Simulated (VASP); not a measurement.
# SiF2 in VASP: single point with PBEsol

Aim: the single point of SiF2 with PBEsol.

Everything below comes from runs of VASP 6.6.1. Logs are shortened: lines on timing, memory, paths and dates and some standing lists are left out, and cuts for length are marked.

**1. The cell of the first run**

The cell holds a molecule in a box, 3 atoms: a = 15.000 Å, b = 15.500 Å, c = 16.000 Å, α = 90.00°, β = 90.00°, γ = 90.00°.

**2. Single point, PBEsol**

File INCAR:

```
  PREC = Accurate
  ENCUT = 1010
  EDIFF = 1E-6
  ISMEAR = 0
  SIGMA = 0.005
  LREAL = F
  LASPH = T
  NELM = 120
  ALGO = Normal
  ISIF = 2
  LWAVE = F
  LCHARG = F
  GGA = PS
  NBANDS = 16
  ISYM = 0
  GGA_COMPAT = F
  NELMDL = -8
```

File KPOINTS:

```
regular mesh
0
Gamma
  1 1 1
```

File POSCAR:

```
SiF2
1.0
   15.0000000000      0.0000000000      0.0000000000
    0.0000000000     15.5000000000      0.0000000000
    0.0000000000      0.0000000000     16.0000000000
Si F
1 2
Direct
    0.4994318257      0.4993817044      0.4573446562
    0.5830556977      0.5013688777      0.5203444568
    0.4175124766      0.4992494178      0.5223108869
```

Potentials or basis: VASP PAW PBE potentials, release 64 (Si, F_h).

Command:

```bash
$ cat potpaw_PBE.64/Si/POTCAR potpaw_PBE.64/F_h/POTCAR > POTCAR
$ mpirun -np 1 vasp_gam > vasp.out
```

OUTCAR:

```text
PREC = Accurate
   ENCUT = 1010
   EDIFF = 1E-6
   ISMEAR = 0
   LREAL = F
   LASPH = T
   NELM = 120
   ISIF = 2
   GGA = PS
   ISYM = 0
   NELMDL = -8

 ion  position               nearest neighbor table
   1  0.499  0.499  0.457-   3 1.61   2 1.61
   2  0.583  0.501  0.520-   1 1.61
   3  0.418  0.499  0.522-   1 1.61

IMPORTANT INFORMATION: All symmetrisations will be switched off!
NOSYMM: (Re-)initialisation of all symmetry stuff for point group C_1.

----------------------------------------------------------------------------------------

                                     Primitive cell

  volume of cell :    3720.0000

  direct lattice vectors                    reciprocal lattice vectors
    15.000000000  0.000000000  0.000000000     0.066666667  0.000000000  0.000000000
     0.000000000 15.500000000  0.000000000     0.000000000  0.064516129  0.000000000
     0.000000000  0.000000000 16.000000000     0.000000000  0.000000000  0.062500000

  length of vectors
    15.000000000 15.500000000 16.000000000     0.066666667  0.064516129  0.062500000

  position of ions in fractional coordinates (direct lattice)
     0.499431826  0.499381704  0.457344656
     0.583055698  0.501368878  0.520344457
     0.417512477  0.499249418  0.522310887

  ion indices of the primitive-cell ions
   primitive index   ion index
                 1           1
                 2           2
                 3           3

----------------------------------------------------------------------------------------

 KPOINTS: regular mesh

Automatic generation of k-mesh.
 Grid dimensions read from file:
 generate k-points for:    1    1    1

 Generating k-lattice:

  Cartesian coordinates                     Fractional coordinates (reciprocal lattice)
     0.066666667  0.000000000  0.000000000     1.000000000  0.000000000  0.000000000
     0.000000000  0.064516129  0.000000000     0.000000000  1.000000000  0.000000000
     0.000000000  0.000000000  0.062500000     0.000000000  0.000000000  1.000000000

  Length of vectors
     0.066666667  0.064516129  0.062500000

  Shift w.r.t. Gamma in fractional coordinates (k-lattice)
     0.000000000  0.000000000  0.000000000

 Subroutine IBZKPT returns following result:
 ===========================================

 Found      1 irreducible k-points:

 Following reciprocal coordinates:
            Coordinates               Weight
  0.000000  0.000000  0.000000      1.000000
   k-points           NKPTS =      1   k-points in BZ     NKDIM =      1   number of bands    NBANDS=     16
   number of dos      NEDOS =    301   number of ions     NIONS =      3
   total plane-waves  NPLWV = ******
   dimension x,y,z NGX =   160 NGY =  162 NGZ =  168
   dimension x,y,z NGXF=   320 NGYF=  324 NGZF=  336
   ions per type =               1   2
   NGX,Y,Z   is equivalent  to a cutoff of  17.73, 17.38, 17.46 a.u.
   NGXF,Y,Z  is equivalent  to a cutoff of  35.47, 34.75, 34.91 a.u.
 SYSTEM =  unknown system
   PREC   = accura    normal or accurate (medium, high low for compatibility)
   ISTART =      0    job   : 0-new  1-cont  2-samecut
   ICHARG =      2    charge: 1-file 2-atom 10-const
   ISPIN  =      1    spin polarized calculation?
   LNONCOLLINEAR =      F non collinear calculations
   LSORBIT =      F    spin-orbit coupling
   LASPH  =      T    aspherical Exc in radial PAW
   ENCUT  = 1010.0 eV  74.23 Ry    8.62 a.u.  38.87 40.17 41.46*2*pi/ulx,y,z
   NELM   =    120;   NELMIN=  2; NELMDL= -8     # of ELM steps
   EDIFF  = 0.1E-05   stopping-criterion for ELM
   LREAL  =      F    real-space projection
   EDIFFG = 0.1E-04   stopping-criterion for IOM
   NSW    =      0    number of steps for IOM
   IBRION =     -1    ionic relax: 0-MD 1-quasi-New 2-CG
   NFREE  =      0    steps in history (QN), initial steepest desc. (CG)
   ISIF   =      2    stress and relaxation
   ISYM   =      0    0-nonsym 1-usesym 2-fastsym
   POTIM  = 0.5000    time-step for ionic-motion
   TEBEG  =    0.0;   TEEND  =   0.0 temperature during run
   PSTRESS=    0.0 pullay stress
   NELECT =      18.0000    total number of electrons
   NUPDOWN=      -1.0000    fix difference up-down
   EMIN   =  10.00;   EMAX   =-10.00  energy-range for DOS
   EFERMI =   0.00;   METHOD = LEGACY
   ISMEAR =     0;   SIGMA  =   0.01  broadening in eV -4-tet -1-fermi 0-gaus
   EFERMI_NEDOS =   21; number of points for ismear=-14 and -15
   IALGO  =     38    algorithm
   IMIX   =      4    mixing-type and parameters
     AMIX     =   0.40;   BMIX     =  1.00
     AMIX_MAG =   1.60;   BMIX_MAG =  1.00
  volume/ion in A,a.u.               =    1240.00      8367.93
  Fermi-wavevector in a.u.,A,eV,Ry     =   0.276897  0.523259  1.043184  0.076672
  Thomas-Fermi vector in A             =   1.122052
   LORBIT       =      0    0 simple, 1 ext, 2 COOP (PROOUT), +10 PAW based schemes
   GGA     = PS    functional components
   LHFCALC =     F    Hartree Fock is set to
   AEXX    =    0.0000 exact exchange contribution
   IVDW    =     0    specifies the selected vdW correction
   LEPSILON=     F    determine dielectric tensor
   LRPA    =     F    only Hartree local field effects (RPA)
 non-spin polarized calculation
 Gauss-broadening in eV      SIGMA  =   0.01
  energy-cutoff  :     1010.00
  volume of cell :     3720.00
 maximum number of plane-waves:    135616
 NGX is ok and might be reduce to   160
   NGX = 77   NGY = 81   NGZ = 83

 number of electron      18.0000000 magnetization

 Free energy of the ion-electron system (eV)
  ---------------------------------------------------
  ext. energy  EPLUGINS =         0.00000000
  ---------------------------------------------------
  free energy    TOTEN  =       -15.76624352 eV

  energy without entropy =      -15.76624352  energy(sigma->0) =      -15.76624352

 E-fermi :  -7.0333     XC(G=0):  -0.2728

 val. band max:       -7.0814803073   @ k =   0.0000   0.0000   0.0000
 cond. band min:      -2.9647723996   @ k =   0.0000   0.0000   0.0000
 fundamental gap:      4.1167079077
 Fermi energy:        -7.0333087597

 k-point     1 :       0.0000    0.0000    0.0000
  band No.  band energies     occupation
      1     -30.1611      2.00000
      2     -29.6081      2.00000
      3     -13.7644      2.00000
      4     -12.0108      2.00000
      5     -11.2189      2.00000
      6     -11.2002      2.00000
[... 8 lines left out ...]
     15       0.5599      0.00000
     16       0.6281      0.00000

------------------------ aborting loop because EDIFF is reached ----------------------------------------

  FORCE on cell =-STRESS in cart. coord.  units (eV):
  Direction    XX          YY          ZZ          XY          YZ          ZX
  --------------------------------------------------------------------------------------
  -------------------------------------------------------------------------------------
  Total        0.2339380     -0.0312328      0.1413802      0.0034092      0.0025044     -0.0012964
  in kB        0.1007554     -0.0134517      0.0608914      0.0014683      0.0010786     -0.0005584
  external PRESSURE =       0.0493984 kB  Pullay stress =       0.0000000 kB

 VOLUME and BASIS-vectors are now :
 -----------------------------------------------------------------------------
  energy-cutoff  :     1010.00
  volume of cell :     3720.00
      direct lattice vectors                 reciprocal lattice vectors
    15.000000000  0.000000000  0.000000000     0.066666667  0.000000000  0.000000000
     0.000000000 15.500000000  0.000000000     0.000000000  0.064516129  0.000000000
     0.000000000  0.000000000 16.000000000     0.000000000  0.000000000  0.062500000

 POSITION                                       TOTAL-FORCE (eV/Angst)
 -----------------------------------------------------------------------------------
      7.49148      7.74042      7.31751        -0.002216     -0.002083     -0.170416
      8.74584      7.77122      8.32551         0.107488      0.003251      0.083302
      6.26269      7.73837      8.35697        -0.105272     -0.001168      0.087114
 -----------------------------------------------------------------------------------
    total drift:                                0.000383     -0.000954     -0.000925

  FREE ENERGIE OF THE ION-ELECTRON SYSTEM (eV)
  ---------------------------------------------------
  free  energy   TOTEN  =       -15.7662435209 eV

  energy  without entropy=      -15.7662435209  energy(sigma->0) =      -15.76624352
```

It took 19 min on 1 thread of Intel Xeon Platinum 8488C (Sapphire Rapids), shared host; peak memory 5.5 GiB.

Results:

- Free energy: -15.7662 eV
- Largest force: 0.170 eV/Å
- Gap between the frontier levels: 4.12 eV

Forces on the atoms (eV/Å):
```
Si  -0.002 -0.002 -0.170
F    0.107  0.003  0.083
F   -0.105 -0.001  0.087
```

Levels at points of the mesh, in eV from the valence-band top:
```
           k point  band 5  band 6  band 7  band 8  band 9  band 10  band 11  band 12  band 13  band 14
(0.00, 0.00, 0.00)   -4.14   -4.12   -3.38   -2.88    0.00     4.12     6.42     6.77     7.06     7.55
```

Caveat: the PAW data sets were made with another functional, which shifts forces and pressure a little.
